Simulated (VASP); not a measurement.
# HCl (Fm-3m) in VASP: further runs

HCl is run at these levels: PBEsol; tasks: single point, relaxation of cell and atoms.

Program: VASP 6.6.1. These are calculated values, not measurements. Logs are shortened: lines on timing, memory, paths and dates and some standing lists are left out, and cuts for length are marked.

**1. The cell of the first run**

It takes space group Fm-3m (No. 225, cubic). Conventional cell: a = 4.456 Å, b = 4.456 Å, c = 4.456 Å, α = 90.00°, β = 90.00°, γ = 90.00°. H (site symmetry m-3m) has 6 Cl at 2.23 Å within 2.9 Å. Within 2.9 Å of Cl (site symmetry m-3m) lie 6 H at 2.23 Å.

**2. Single point, PBEsol**

File INCAR:

```
SYSTEM = HCl
  PREC = Accurate
  ENCUT = 500
  EDIFF = 1E-6
  ISMEAR = 0
  SIGMA = 0.1
  LREAL = .FALSE.
  LASPH = .TRUE.
  NELM = 120
  ALGO = Normal
  ISIF = 2
  LWAVE = .FALSE.
  LCHARG = .TRUE.
  GGA = PS
  LELF = .TRUE.
  LVHAR = .TRUE.
  NBANDS = 11
  GGA_COMPAT = .FALSE.
```

File KPOINTS:

```
Automatic mesh
0
G
  6 6 6
  0 0 0
```

File POSCAR:

```
HCl
1.0
    0.0000000000      2.2280526405      2.2280526405
    2.2280526405      0.0000000000      2.2280526405
    2.2280526405      2.2280526405      0.0000000000
H Cl
1 1
Direct
    0.0000000000      0.0000000000      0.0000000000
    0.5000000000      0.5000000000      0.5000000000
```

Potentials or basis: VASP PAW PBE potentials, release 64 (H, Cl).

Run with:

```
> cat potpaw_PBE.64/H/POTCAR potpaw_PBE.64/Cl/POTCAR > POTCAR
> mpirun -np 1 vasp_std > vasp.out
```

OUTCAR:

```text
SYSTEM = HCl
   PREC = Accurate
   ENCUT = 500
   EDIFF = 1E-6
   ISMEAR = 0
   LREAL = .FALSE.
   LASPH = .TRUE.
   NELM = 120
   ISIF = 2
   GGA = PS

 ion  position               nearest neighbor table
   1  0.000  0.000  0.000-
   2  0.500  0.500  0.500-

  LATTYP: Found a face centered cubic cell.
 ALAT       =     4.4561052810

  Lattice vectors:

 A1 = (   0.0000000000,   2.2280526405,   2.2280526405)
 A2 = (   2.2280526405,   0.0000000000,   2.2280526405)
 A3 = (   2.2280526405,   2.2280526405,   0.0000000000)

Analysis of symmetry for initial positions (statically):
=====================================================================
 Subroutine PRICEL returns:
 Original cell was already a primitive cell.

 Routine SETGRP: Setting up the symmetry group for a
 face centered cubic supercell.

 Subroutine GETGRP returns: Found 48 space group operations
 (whereof 48 operations were pure point group operations)
 out of a pool of 48 trial point group operations.

The static configuration has the point symmetry O_h .

Analysis of symmetry for dynamics (positions and initial velocities):
=====================================================================
 Subroutine PRICEL returns:
 Original cell was already a primitive cell.

 Routine SETGRP: Setting up the symmetry group for a
 face centered cubic supercell.

 Subroutine GETGRP returns: Found 48 space group operations
 (whereof 48 operations were pure point group operations)
 out of a pool of 48 trial point group operations.

The dynamic configuration has the point symmetry O_h .

 Subroutine INISYM returns: Found 48 space group operations
 (whereof 48 operations are pure point group operations),
 and found     1 'primitive' translations

----------------------------------------------------------------------------------------

                                     Primitive cell

  volume of cell :      22.1211

  direct lattice vectors                    reciprocal lattice vectors
     0.000000000  2.228052641  2.228052641    -0.224411215  0.224411215  0.224411215
     2.228052641  0.000000000  2.228052641     0.224411215 -0.224411215  0.224411215
     2.228052641  2.228052641  0.000000000     0.224411215  0.224411215 -0.224411215

  length of vectors
     3.150942262  3.150942262  3.150942262     0.388691626  0.388691626  0.388691626

  position of ions in fractional coordinates (direct lattice)
[... 69 lines left out ...]
   NELM   =    120;   NELMIN=  2; NELMDL= -5     # of ELM steps
   EDIFF  = 0.1E-05   stopping-criterion for ELM
   LREAL  =      F    real-space projection
[... 7 lines left out ...]
   TEBEG  =    0.0;   TEEND  =   0.0 temperature during run
   PSTRESS=    0.0 pullay stress
   NELECT =       8.0000    total number of electrons
   NUPDOWN=      -1.0000    fix difference up-down
   EMIN   =  10.00;   EMAX   =-10.00  energy-range for DOS
   EFERMI =   0.00;   METHOD = LEGACY
   ISMEAR =     0;   SIGMA  =   0.10  broadening in eV -4-tet -1-fermi 0-gaus
   EFERMI_NEDOS =   21; number of points for ismear=-14 and -15
   IALGO  =     38    algorithm
   IMIX   =      4    mixing-type and parameters
     AMIX     =   0.40;   BMIX     =  1.00
     AMIX_MAG =   1.60;   BMIX_MAG =  1.00
  volume/ion in A,a.u.               =      11.06        74.64
  Fermi-wavevector in a.u.,A,eV,Ry     =   1.166369  2.204118 18.509599  1.360417
  Thomas-Fermi vector in A             =   2.302883
   LORBIT       =      0    0 simple, 1 ext, 2 COOP (PROOUT), +10 PAW based schemes
   GGA     = PS    functional components
   LHFCALC =     F    Hartree Fock is set to
   AEXX    =    0.0000 exact exchange contribution
   IVDW    =     0    specifies the selected vdW correction
   LEPSILON=     F    determine dielectric tensor
   LRPA    =     F    only Hartree local field effects (RPA)
 non-spin polarized calculation
 Gauss-broadening in eV      SIGMA  =   0.10
  energy-cutoff  :      500.00
  volume of cell :       22.12
 maximum number of plane-waves:       588
   NGX = 11   NGY = 11   NGZ = 11

 number of electron       8.0000000 magnetization

 Free energy of the ion-electron system (eV)
  ---------------------------------------------------
  ext. energy  EPLUGINS =         0.00000000
  ---------------------------------------------------
  free energy    TOTEN  =        -4.10754948 eV

  energy without entropy =       -4.10533932  energy(sigma->0) =       -4.10644440

 E-fermi :   3.2900     XC(G=0): -10.4666

 val. band max:        3.1663829778   @ k =   0.1667   0.0000   0.0000
 cond. band min:       3.3179098021   @ k =   0.0000   0.0000   0.0000
 fundamental gap:      0.1515268243
 Fermi energy:         3.2900008294

 k-point     1 :       0.0000    0.0000    0.0000
  band No.  band energies     occupation
      1     -12.9117      2.00000
      2       3.3179      0.69307
      3       3.3179      0.69307
      4       3.3179      0.69307
      5       4.1605      0.00000
      6      15.8645      0.00000
      7      15.8645      0.00000
      8      15.8645      0.00000
      9      19.6386      0.00000
     10      19.6386      0.00000
     11      20.0396      0.00000
[... 197 lines left out ...]
 k-point    16 :      -0.3333    0.5000    0.1667
  band No.  band energies     occupation
      1     -10.3164      2.00000
      2      -1.1174      2.00000
      3      -0.7214      2.00000
      4       0.3387      2.00000
      5       4.8756      0.00000
      6      13.2166      0.00000
      7      17.2668      0.00000
      8      17.6096      0.00000
      9      23.0811      0.00000
     10      23.9746      0.00000
     11      24.4396      0.00000

------------------------ aborting loop because EDIFF is reached ----------------------------------------

  FORCE on cell =-STRESS in cart. coord.  units (eV):
  Direction    XX          YY          ZZ          XY          YZ          ZX
  --------------------------------------------------------------------------------------
  -------------------------------------------------------------------------------------
  Total       -0.0130967     -0.0130967     -0.0130967      0.0000000      0.0000000     -0.0000000
  in kB       -0.9485655     -0.9485655     -0.9485655      0.0000000      0.0000000     -0.0000000
  external PRESSURE =      -0.9485655 kB  Pullay stress =       0.0000000 kB

 VOLUME and BASIS-vectors are now :
 -----------------------------------------------------------------------------
  energy-cutoff  :      500.00
  volume of cell :       22.12
      direct lattice vectors                 reciprocal lattice vectors
     0.000000000  2.228052641  2.228052641    -0.224411215  0.224411215  0.224411215
     2.228052641  0.000000000  2.228052641     0.224411215 -0.224411215  0.224411215
     2.228052641  2.228052641  0.000000000     0.224411215  0.224411215 -0.224411215

 POSITION                                       TOTAL-FORCE (eV/Angst)
 -----------------------------------------------------------------------------------
      0.00000      0.00000      0.00000        -0.000000     -0.000000      0.000000
      2.22805      2.22805      2.22805         0.000000      0.000000      0.000000
 -----------------------------------------------------------------------------------
    total drift:                               -0.000000     -0.000000      0.000000

  FREE ENERGIE OF THE ION-ELECTRON SYSTEM (eV)
  ---------------------------------------------------
  free  energy   TOTEN  =        -4.1075494775 eV

  energy  without entropy=       -4.1053393209  energy(sigma->0) =       -4.10644440
```

stdout:

```text
POSCAR found type information on POSCAR H Cl
 POSCAR found :  2 types and       2 ions
 scaLAPACK will be used
 -----------------------------------------------------------------------------
|                                                                             |
|                                                                             |
|     You enforced a specific xc type in the INCAR file but a different       |
|     I HOPE YOU KNOW WHAT YOU ARE DOING!                                     |
|                                                                             |
 -----------------------------------------------------------------------------

 LDA part: xc-table for (Slater+PW92), standard interpolation
 POSCAR, INCAR and KPOINTS ok, starting setup
 FFT: planning ... GRIDC
 FFT: planning ... GRID_SOFT
 FFT: planning ... GRID
 WAVECAR not read
 entering main loop
```

It took 3.9 s on 1 thread of Intel Xeon (Emerald Rapids), shared host; peak memory 0.13 GiB.

What came out:

```
Free energy            : -4.1075 eV
Pressure               : -0.1 GPa
Band gap on the k mesh : zero (bands 4 and 5 overlap by 1.48 eV)
```

Levels at points of the mesh, in eV from the Fermi level:
| k point | band 2 | band 3 | band 4 | band 5 | band 6 | band 7 |
| --- | --- | --- | --- | --- | --- | --- |
| (0.00, 0.00, 0.00) | 0.03 | 0.03 | 0.03 | 0.87 | 12.57 | 12.57 |
| (0.50, 0.00, 0.00) | -7.01 | -0.51 | -0.51 | 4.39 | 7.98 | 10.91 |
| (0.50, 0.50, 0.00) | -4.98 | -1.93 | -1.93 | -1.45 | 7.79 | 17.55 |

Caveat: the k points lie up to 0.41 Å⁻¹ apart, too coarse for converged energies and pressures of a metal; the PAW data sets were made with another functional, which shifts forces and pressure a little.

**3. Relaxation of cell and atoms, PBEsol**

File INCAR:

```
SYSTEM = HCl
PREC = Accurate
ENCUT = 500
EDIFF = 1E-7
ISMEAR = 0
SIGMA = 0.1
LREAL = .False.
LASPH = .True.
NELM = 120
ALGO = Normal
ISIF = 3
LWAVE = .False.
LCHARG = .False.
GGA = PS
IBRION = 2
NSW = 100
EDIFFG = -0.005
GGA_COMPAT = .False.
NELMIN = 4
```

File KPOINTS:

```
Automatic mesh
0
Gamma
  16 16 16
  0 0 0
```

POSCAR is that of step 2.

Potentials or basis: VASP PAW PBE potentials, release 64 (H, Cl).

Run with:

```
> cat potpaw_PBE.64/H/POTCAR potpaw_PBE.64/Cl/POTCAR > POTCAR
> mpirun -np 1 vasp_std > vasp.out
```

OUTCAR:

```text
SYSTEM = HCl
   PREC = Accurate
   ENCUT = 500
   EDIFF = 1E-7
   ISMEAR = 0
   LREAL = .False.
   LASPH = .True.
   NELM = 120
   ISIF = 3
   GGA = PS
   IBRION = 2
   NSW = 100
   EDIFFG = -0.005
   NELMIN = 4

 ion  position               nearest neighbor table
   1  0.000  0.000  0.000-
   2  0.500  0.500  0.500-

  LATTYP: Found a face centered cubic cell.
 ALAT       =     4.4561052810

  Lattice vectors:

 A1 = (   0.0000000000,   2.2280526405,   2.2280526405)
 A2 = (   2.2280526405,   0.0000000000,   2.2280526405)
 A3 = (   2.2280526405,   2.2280526405,   0.0000000000)

Analysis of symmetry for initial positions (statically):
=====================================================================
 Subroutine PRICEL returns:
[... 257 lines left out ...]
 cond. band min:       3.3239010841   @ k =   0.0625   0.0625   0.0000
 fundamental gap:      0.0252446079
 Fermi energy:         3.3233985564

 k-point     1 :       0.0000    0.0000    0.0000
  band No.  band energies     occupation
      1     -12.8980      2.00000
      2       3.4191      0.17579
      3       3.4191      0.17579
      4       3.4191      0.17579
      5       4.3597      0.00000
      6      15.9746      0.00000
      7      15.9746      0.00000
      8      15.9746      0.00000
[... 243 lines left out ...]
 k-point    24 :      -0.0625    0.0625    0.0000
  band No.  band energies     occupation
      1     -12.7481      2.00000
      2       1.9965      2.00000
      3       3.2233      1.84320
      4       3.4141      0.19971
      5       5.5343      0.00000
      6      15.4068      0.00000
      7      16.1354      0.00000
      8      16.1819      0.00000

 [... further k-points ...]

------------------------ aborting loop because EDIFF is reached ----------------------------------------

  FORCE on cell =-STRESS in cart. coord.  units (eV):
  Direction    XX          YY          ZZ          XY          YZ          ZX
  --------------------------------------------------------------------------------------
  -------------------------------------------------------------------------------------
  Total        0.0012448      0.0012448      0.0012448     -0.0000000     -0.0000000      0.0000000
  in kB        0.0911544      0.0911544      0.0911544     -0.0000000     -0.0000000      0.0000000
  external PRESSURE =       0.0911544 kB  Pullay stress =       0.0000000 kB
[... 17 lines left out ...]
  FREE ENERGIE OF THE ION-ELECTRON SYSTEM (eV)
  ---------------------------------------------------
  free  energy   TOTEN  =        -4.1151589276 eV

  energy  without entropy=       -4.1122011867  energy(sigma->0) =       -4.11368006

 reached required accuracy - stopping structural energy minimisation
```

OSZICAR:

```text
N       E                     dE             d eps       ncg     rms          rms(c)
DAV:   1     0.230365042699E+02    0.23037E+02   -0.37406E+03  2368   0.814E+02
DAV:   2    -0.366961535244E+01   -0.26706E+02   -0.25510E+02  3152   0.113E+02
[... 20 lines left out ...]
DAV:   1    -0.411575761618E+01   -0.65763E-03   -0.12942E-02  2320   0.844E-01    0.148E-01
DAV:   2    -0.411519493925E+01    0.56268E-03   -0.20106E-03  2328   0.250E-01    0.377E-02
DAV:   3    -0.411516174362E+01    0.33196E-04   -0.15809E-04  2448   0.928E-02    0.360E-02
DAV:   4    -0.411515819543E+01    0.35482E-05   -0.79978E-06  2584   0.195E-02    0.205E-02
DAV:   5    -0.411515863705E+01   -0.44162E-06   -0.18595E-06  2392   0.107E-02    0.804E-03
DAV:   6    -0.411515888814E+01   -0.25109E-06   -0.71782E-08  1248   0.203E-03    0.148E-03
DAV:   7    -0.411515892764E+01   -0.39496E-07   -0.58030E-09  1240   0.732E-04
   3 F= -.41151589E+01 E0= -.41136801E+01  d E =-.543349E-03
```

CONTCAR:

```text
HCl
   1.00000000000000
    -0.0000000000000000    2.2199016463074304    2.2199016463074304
     2.2199016463074304   -0.0000000000000000    2.2199016463074304
     2.2199016463074304    2.2199016463074304    0.0000000000000000
  H               Cl
     1     1
Direct
     0.0000000000000000    0.0000000000000000    0.0000000000000000
     0.5000000000000000    0.5000000000000000    0.5000000000000000

  0.00000000E+00  0.00000000E+00  0.00000000E+00
  0.00000000E+00  0.00000000E+00  0.00000000E+00
```

Wall time 23 s (1 thread of Intel Xeon 8481C, shared host); peak memory 0.15 GiB.

Results:

| Quantity | Value |
| --- | --- |
| Free energy | -4.1152 eV |
| Relaxed volume | 10.94 Å³/atom |
| Relaxed cell | a = 3.139 Å, b = 3.139 Å, c = 3.139 Å, α = 60.00°, β = 60.00°, γ = 60.00° |
| Space group after relaxing (to 0.1 Å) | Fm-3m (No. 225) |
| Energy gained by relaxing | 0.3 meV/atom |
| Ionic steps | 3 |
| Pressure after relaxing | 0.0 GPa |
| Band gap on the k mesh | zero (bands 4 and 5 overlap by 1.45 eV) |

Step by step:
| step | energy change (eV) | largest force (eV/Å) | pressure (GPa) | volume (Å³) |
| --- | --- | --- | --- | --- |
| 1 | 0.0000 | 0.0000 | -0.73 | 22.12 |
| 2 | -0.0005 | 0.0000 | -0.24 | 21.96 |
| 3 | -0.0005 | 0.0000 | 0.01 | 21.88 |

Final structure:
```
H Cl
1.0
     0.00000    2.21990    2.21990
     2.21990    0.00000    2.21990
     2.21990    2.21990    0.00000
H Cl
1 1
Direct
  0.00000 0.00000 0.00000
  0.50000 0.50000 0.50000
```

Caveat: the PAW data sets were made with another functional, which shifts forces and pressure a little.

**4. Single point, PBEsol**

This run uses another cell than the first one, of 10.96 Å³/atom.

File INCAR:

```
PREC = Accurate ; ENCUT = 500
EDIFF = 1E-6 ; ISMEAR = 0
SIGMA = 0.1 ; LREAL = F
LASPH = T ; NELM = 120
ALGO = Normal ; ISIF = 2
LWAVE = F ; LCHARG = F
GGA = PS ; NBANDS = 11
GGA_COMPAT = F
```

File KPOINTS:

```
regular mesh
0
Gamma
  16 16 16
```

File POSCAR:

```
HCl
1.0
    0.0000000000      2.2215638691      2.2215638691
    2.2215638691      0.0000000000      2.2215638691
    2.2215638691      2.2215638691      0.0000000000
H Cl
1 1
Direct
    0.0000000000      0.0000000000      0.0000000000
    0.5000000000      0.5000000000      0.5000000000
```

Run with:

```
> cat potpaw_PBE.64/H/POTCAR potpaw_PBE.64/Cl/POTCAR > POTCAR
> mpirun -np 1 vasp_std > vasp.out
```

Wall time 12 s (1 thread of Intel Xeon 8481C, shared host); peak memory 0.16 GiB.

Results (log left out):

```
Free energy            : -4.1149 eV
Pressure               : -0.2 GPa
Band gap on the k mesh : zero (bands 4 and 5 overlap by 1.44 eV)
```

Levels at points of the mesh, in eV from the Fermi level:
| k point | band 1 | band 2 | band 3 | band 4 | band 5 | band 6 | band 7 | band 8 | band 9 |
| --- | --- | --- | --- | --- | --- | --- | --- | --- | --- |
| (0.00, 0.00, 0.00) | -16.20 | 0.09 | 0.09 | 0.09 | 1.03 | 12.65 | 12.65 | 12.65 | 16.45 |
| (0.50, 0.00, 0.00) | -14.17 | -6.99 | -0.45 | -0.45 | 4.54 | 8.07 | 11.00 | 11.00 | 18.86 |
| (0.50, 0.50, 0.00) | -13.64 | -4.97 | -1.88 | -1.88 | -1.34 | 7.84 | 17.74 | 19.68 | 19.91 |

Caveat: the PAW data sets were made with another functional, which shifts forces and pressure a little.

**5. Summary**

```tsv
task	cell	k mesh	gap on the mesh (eV)	pressure (GPa)
single point	a = 3.151 Å, angles 60.0°, 2 atoms	6 × 6 × 6	none	-0.1
relaxation of cell and atoms	relaxed from a = 3.151 Å, angles 60.0°, 2 atoms	16 × 16 × 16	none	0.0
single point	a = 3.142 Å, angles 60.0°, 2 atoms	16 × 16 × 16	none	-0.2
```

Alike in all rows: level PBEsol; potentials or basis VASP PAW PBE potentials, release 64 (H, Cl); no spin polarisation; cutoff (eV) 500; smearing gaussian 0.1 eV.

Caveats: some runs use coarse meshes; the PAW data sets were made with another functional, which shifts forces and pressure a little.

Total energies depend on the potentials used, so only differences within one code and one set of settings carry meaning.

The gap in the log of VASP goes by the Fermi energy; the results here count the filled bands.